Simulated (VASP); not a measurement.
Co:

```xyz
2
Lattice="2.4935 0.0000 0.0000 -1.2468 2.1595 0.0000 0.0000 0.0000 4.0278" Properties=species:S:1:pos:R:3 pbc="T T T"
Co    0.0000    1.4396    1.0069
Co    1.2468    0.7198    3.0208
```

Base run:

```yaml
Program: VASP 6.6.1
Functional: PBE
Potentials_or_basis: VASP PAW PBE potentials, release 64 (Co_sv)
Cutoff: 690 eV
k_mesh: 14 × 14 × 8
Occupations: fermi-dirac, width 0.01 eV
Spin: collinear spin, ferromagnetic start
Starting_moments: "[1.69, 1.69] μB"
```

Its results: pressure -1.8 GPa; net moment 3.18 μB per cell; site moments Co +1.66 μB.

Question: The run is repeated on the same cell with these changes: occupations from fermi-dirac, width 0.01 eV to methfessel-paxton, width 0.01 eV. What comes out?

Answer: Pressure -1.4 GPa; net moment 3.18 μB per cell; site moments Co +1.67 μB.

Run times: of two timed runs behind this (PBE single point; inputs of 2 atoms), the shorter needed 2.9 min of wall time and the longer 3.4 min, on one MPI rank of Intel Xeon Platinum 8259CL (Skylake/Cascade Lake). The hosts were shared with other jobs.
